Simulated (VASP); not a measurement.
# C (P6_422) in VASP: single point with PBE

Aim: the single point of C with PBE.

Program: VASP 6.6.1. These are calculated values, not measurements. Logs are shortened: lines on timing, memory, paths and dates and some standing lists are left out, and cuts for length are marked.

### Step 1. The cell of the first run

Symmetry: P6_422, No. 181, hexagonal system. The conventional cell has a = 2.605 Å, b = 2.605 Å, c = 2.800 Å, α = 90.00°, β = 90.00°, γ = 120.00°. Within 2.1 Å of C (site symmetry 222) lie 4 C at 1.60 Å.

### Step 2. Single point, PBE

File POSCAR:

```
C
1.0
    2.6053683158      0.0000000000      0.0000000000
   -1.3026841579      2.2563151477      0.0000000000
    0.0000000000      0.0000000000      2.8003551717
C
3
Direct
    0.0000000000      0.5000000000      0.3333333333
    0.5000000000      0.5000000000      0.6666666667
    0.5000000000      0.0000000000      0.0000000000
```

File INCAR.step1:

```
PREC = Accurate
ENCUT = 520
EDIFF = 1E-6
ISMEAR = 0
SIGMA = 0.02
LREAL = False
LASPH = True
NELM = 120
ALGO = Normal
ISIF = 2
LWAVE = False
LCHARG = True
GGA = PE
NBANDS = 13
GGA_COMPAT = False
NEDOS = 2001
LORBIT = 11
```

File KPOINTS.step1:

```
regular mesh
0
Gamma
  12 12 10
```

File INCAR.step2:

```
PREC = Accurate
ENCUT = 520
EDIFF = 1E-6
ISMEAR = -5
SIGMA = 0.02
LREAL = False
LASPH = True
NELM = 120
ALGO = Normal
ISIF = 2
LWAVE = False
LCHARG = False
GGA = PE
LORBIT = 10
NBANDS = 13
NEDOS = 2001
ICHARG = 11
GGA_COMPAT = False
```

File KPOINTS.step2:

```
regular mesh
0
Gamma
  18 18 15
```

Potentials or basis: VASP PAW PBE potentials, release 64 (C).

Run with:

```bash
$ cat potpaw_PBE.64/C/POTCAR > POTCAR
$ cp INCAR.step1 INCAR
$ cp KPOINTS.step1 KPOINTS
$ mpirun -np 1 vasp_std > vasp.out
$ cp INCAR.step2 INCAR
$ cp KPOINTS.step2 KPOINTS
$ mpirun -np 1 vasp_std > vasp.out
```

OUTCAR:

```text
PREC = Accurate
   ENCUT = 520
   EDIFF = 1E-6
   ISMEAR = -5
   LREAL = False
   LASPH = True
   NELM = 120
   ISIF = 2
   GGA = PE
   LORBIT = 10
   ICHARG = 11

 ion  position               nearest neighbor table
   1  0.000  0.500  0.333-   3 1.60   3 1.60   2 1.60   2 1.60
   2  0.500  0.500  0.667-   3 1.60   3 1.60   1 1.60   1 1.60
   3  0.500  0.000  0.000-   1 1.60   2 1.60   2 1.60   1 1.60

  LATTYP: Found a hexagonal cell.
 ALAT       =     2.6053683158
 C/A-ratio  =     1.0748404188

  Lattice vectors:

 A1 = (   2.6053683158,   0.0000000000,   0.0000000000)
 A2 = (  -1.3026841579,   2.2563151477,   0.0000000000)
 A3 = (   0.0000000000,   0.0000000000,   2.8003551717)

Analysis of symmetry for initial positions (statically):
=====================================================================
 Subroutine PRICEL returns:
 Original cell was already a primitive cell.

 Routine SETGRP: Setting up the symmetry group for a
 hexagonal supercell.

 Subroutine GETGRP returns: Found 12 space group operations
 (whereof  4 operations were pure point group operations)
 out of a pool of 24 trial point group operations.

The static configuration has the point symmetry D_2 .
 The point group associated with its full space group is D_6 .

Analysis of symmetry for dynamics (positions and initial velocities):
=====================================================================
 Subroutine PRICEL returns:
 Original cell was already a primitive cell.

 Routine SETGRP: Setting up the symmetry group for a
 hexagonal supercell.

 Subroutine GETGRP returns: Found 12 space group operations
 (whereof  4 operations were pure point group operations)
 out of a pool of 24 trial point group operations.

The dynamic configuration has the point symmetry D_2 .
 The point group associated with its full space group is D_6 .

 Subroutine INISYM returns: Found 12 space group operations
 (whereof  4 operations are pure point group operations),
 and found     1 'primitive' translations

----------------------------------------------------------------------------------------

                                     Primitive cell

  volume of cell :      16.4620

  direct lattice vectors                    reciprocal lattice vectors
     2.605368316  0.000000000  0.000000000     0.383822891  0.221600250  0.000000000
    -1.302684158  2.256315148  0.000000000     0.000000000  0.443200499  0.000000000
     0.000000000  0.000000000  2.800355172     0.000000000  0.000000000  0.357097560

  length of vectors
     2.605368316  2.605368316  2.800355172     0.443200499  0.443200499  0.357097560

  position of ions in fractional coordinates (direct lattice)
     0.000000000  0.500000000  0.333333333
     0.500000000  0.500000000  0.666666667
     0.500000000  0.000000000  0.000000000

  ion indices of the primitive-cell ions
   primitive index   ion index
                 1           1
                 2           2
                 3           3

----------------------------------------------------------------------------------------

 KPOINTS: regular mesh

Automatic generation of k-mesh.
 Grid dimensions read from file:
 generate k-points for:   18   18   15

 Generating k-lattice:

  Cartesian coordinates                     Fractional coordinates (reciprocal lattice)
     0.021323494  0.012311125  0.000000000     0.055555556  0.000000000  0.000000000
     0.000000000  0.024622250  0.000000000     0.000000000  0.055555556  0.000000000
     0.000000000  0.000000000  0.023806504     0.000000000  0.000000000  0.066666667

  Length of vectors
     0.024622250  0.024622250  0.023806504

  Shift w.r.t. Gamma in fractional coordinates (k-lattice)
     0.000000000  0.000000000  0.000000000

 TETIRR: Found   4782 inequivalent tetrahedra from    29160

 Subroutine IBZKPT returns following result:
 ===========================================

 Found    296 irreducible k-points:

 Following reciprocal coordinates:
            Coordinates               Weight
  0.000000  0.000000  0.000000      1.000000
  0.055556 -0.000000  0.000000      6.000000
  0.111111 -0.000000  0.000000      6.000000
  0.166667 -0.000000  0.000000      6.000000
  0.222222  0.000000  0.000000      6.000000
  0.277778  0.000000  0.000000      6.000000
[... 16 lines left out ...]
  0.333333  0.111111  0.000000     12.000000
  0.388889  0.111111  0.000000     12.000000
 [... further k-points ...]
   k-points           NKPTS =    296   k-points in BZ     NKDIM =    296   number of bands    NBANDS=     13
   number of dos      NEDOS =   2001   number of ions     NIONS =      3
   total plane-waves  NPLWV =   9600
   dimension x,y,z NGX =    20 NGY =   20 NGZ =   24
   dimension x,y,z NGXF=    40 NGYF=   40 NGZF=   48
   ions per type =               3
   NGX,Y,Z   is equivalent  to a cutoff of  12.76, 12.76, 14.25 a.u.
   NGXF,Y,Z  is equivalent  to a cutoff of  25.52, 25.52, 28.50 a.u.
 SYSTEM =  unknown system
   PREC   = accura    normal or accurate (medium, high low for compatibility)
   ISTART =      0    job   : 0-new  1-cont  2-samecut
   ICHARG =     11    charge: 1-file 2-atom 10-const
   ISPIN  =      1    spin polarized calculation?
   LNONCOLLINEAR =      F non collinear calculations
   LSORBIT =      F    spin-orbit coupling
   LASPH  =      T    aspherical Exc in radial PAW
   ENCUT  =  520.0 eV  38.22 Ry    6.18 a.u.   4.84  4.84  5.21*2*pi/ulx,y,z
   NELM   =    120;   NELMIN=  2; NELMDL=  0     # of ELM steps
   EDIFF  = 0.1E-05   stopping-criterion for ELM
   LREAL  =      F    real-space projection
   EDIFFG = 0.1E-04   stopping-criterion for IOM
   NSW    =      0    number of steps for IOM
   IBRION =     -1    ionic relax: 0-MD 1-quasi-New 2-CG
   NFREE  =      0    steps in history (QN), initial steepest desc. (CG)
   ISIF   =      2    stress and relaxation
   ISYM   =      2    0-nonsym 1-usesym 2-fastsym
   POTIM  = 0.5000    time-step for ionic-motion
   TEBEG  =    0.0;   TEEND  =   0.0 temperature during run
   PSTRESS=    0.0 pullay stress
   NELECT =      12.0000    total number of electrons
   NUPDOWN=      -1.0000    fix difference up-down
   EMIN   =  10.00;   EMAX   =-10.00  energy-range for DOS
   EFERMI =   0.00;   METHOD = LEGACY
   ISMEAR =    -5;   SIGMA  =   0.02  broadening in eV -4-tet -1-fermi 0-gaus
   EFERMI_NEDOS =   21; number of points for ismear=-14 and -15
   IALGO  =     38    algorithm
   IMIX   =      4    mixing-type and parameters
     AMIX     =   0.40;   BMIX     =  1.00
     AMIX_MAG =   1.60;   BMIX_MAG =  1.00
  volume/ion in A,a.u.               =       5.49        37.03
  Fermi-wavevector in a.u.,A,eV,Ry     =   1.473357  2.784241 29.535256  2.170780
  Thomas-Fermi vector in A             =   2.588260
   LORBIT       =     10    0 simple, 1 ext, 2 COOP (PROOUT), +10 PAW based schemes
   GGA     = PE    functional components
   LHFCALC =     F    Hartree Fock is set to
   AEXX    =    0.0000 exact exchange contribution
   IVDW    =     0    specifies the selected vdW correction
   LEPSILON=     F    determine dielectric tensor
   LRPA    =     F    only Hartree local field effects (RPA)
 non-spin polarized calculation
 Fermi weights with tetrahedron method with Bloechl corrections
  energy-cutoff  :      520.00
  volume of cell :       16.46
 maximum number of plane-waves:       466
 NGX is ok and might be reduce to    20

 number of electron      12.0000002 magnetization

 Free energy of the ion-electron system (eV)
  ---------------------------------------------------
  ext. energy  EPLUGINS =         0.00000000
  ---------------------------------------------------
  free energy    TOTEN  =       -23.93218197 eV

  energy without entropy =      -23.93218197  energy(sigma->0) =      -23.93218197

 E-fermi :  10.9143     XC(G=0): -13.7044

 val. band max:       10.9008015249   @ k =   0.0000   0.0000   0.4667
 cond. band min:      12.8700503331   @ k =   0.5000  -0.0000   0.0000
 fundamental gap:      1.9692488081
 Fermi energy:        10.9142833508

 k-point     1 :       0.0000    0.0000    0.0000
  band No.  band energies     occupation
      1     -11.5167      2.00000
      2       2.9048      2.00000
      3       2.9049      2.00000
      4       4.3735      2.00000
      5       9.0722      2.00000
      6       9.0722      2.00000
      7      17.7663      0.00000
      8      17.7663      0.00000
      9      20.3223      0.00000
     10      20.6804      0.00000
     11      20.6804      0.00000
     12      21.8831      0.00000
     13      23.9600      0.00000

 k-point     2 :       0.0556   -0.0000    0.0000
  band No.  band energies     occupation
      1     -11.4447      2.00000
      2       2.9221      2.00000
      3       2.9594      2.00000
      4       4.2193      2.00000
      5       8.7571      2.00000
      6       8.9675      2.00000
      7      17.9047      0.00000
      8      18.1319      0.00000
      9      19.7460      0.00000
     10      20.5304      0.00000
     11      21.0838      0.00000
     12      21.7951      0.00000
     13      24.2483      0.00000
[... 321 lines left out ...]
 k-point    23 :       0.3333    0.1111    0.0000
  band No.  band energies     occupation
      1      -7.8946      2.00000
      2      -2.7823      2.00000
      3       2.8350      2.00000
      4       5.0622      2.00000
      5       5.7940      2.00000
      6       7.8630      2.00000
      7      14.1971      0.00000
      8      15.9483      0.00000
      9      18.6209      0.00000
     10      19.3088      0.00000
     11      23.1649      0.00000
     12      26.7280      0.00000
     13      29.6064      0.00000

 k-point    24 :       0.3889    0.1111    0.0000
  band No.  band energies     occupation
      1      -6.9779      2.00000
      2      -3.9896      2.00000
      3       2.6122      2.00000
      4       5.3035      2.00000
      5       6.3528      2.00000
      6       7.4377      2.00000
      7      13.7366      0.00000
      8      15.4587      0.00000
      9      18.5039      0.00000
     10      19.1343      0.00000
     11      23.8532      0.00000
     12      27.0732      0.00000
     13      29.7661      0.00000

 [... further k-points ...]

------------------------ aborting loop because EDIFF is reached ----------------------------------------

  FORCE on cell =-STRESS in cart. coord.  units (eV):
  Direction    XX          YY          ZZ          XY          YZ          ZX
  --------------------------------------------------------------------------------------
  -------------------------------------------------------------------------------------
  Total        0.0506040      0.0506040      0.0587462      0.0000000     -0.0000000      0.0000000
  in kB        4.9250830      4.9250830      5.7175290      0.0000000     -0.0000000      0.0000000
  external PRESSURE =       5.1892317 kB  Pullay stress =       0.0000000 kB

 VOLUME and BASIS-vectors are now :
 -----------------------------------------------------------------------------
  energy-cutoff  :      520.00
  volume of cell :       16.46
      direct lattice vectors                 reciprocal lattice vectors
     2.605368316  0.000000000  0.000000000     0.383822891  0.221600250  0.000000000
    -1.302684158  2.256315148  0.000000000     0.000000000  0.443200499  0.000000000
     0.000000000  0.000000000  2.800355172     0.000000000  0.000000000  0.357097560

 POSITION                                       TOTAL-FORCE (eV/Angst)
 -----------------------------------------------------------------------------------
     -0.65134      1.12816      0.93345         0.000000     -0.000000      0.000000
      0.65134      1.12816      1.86690        -0.000000      0.000000     -0.000000
      1.30268      0.00000      0.00000         0.000000      0.000000      0.000000
 -----------------------------------------------------------------------------------
    total drift:                               -0.000000      0.000000     -0.000000

  FREE ENERGIE OF THE ION-ELECTRON SYSTEM (eV)
  ---------------------------------------------------
  free  energy   TOTEN  =       -23.9321819749 eV

  energy  without entropy=      -23.9321819749  energy(sigma->0) =      -23.93218197

 total charge

# of ion       s       p       d       tot
------------------------------------------
    1        0.838   1.625   0.000   2.463
    2        0.838   1.625   0.000   2.463
    3        0.838   1.625   0.000   2.463
--------------------------------------------------
tot          2.515   4.874   0.000   7.389
```

Wall time 52 s (1 thread of Intel Xeon 8481C, shared host); peak memory 0.16 GiB.

What came out:

```yaml
Valence_electrons_inside_the_program's_atomic_spheres: C 2.46
```
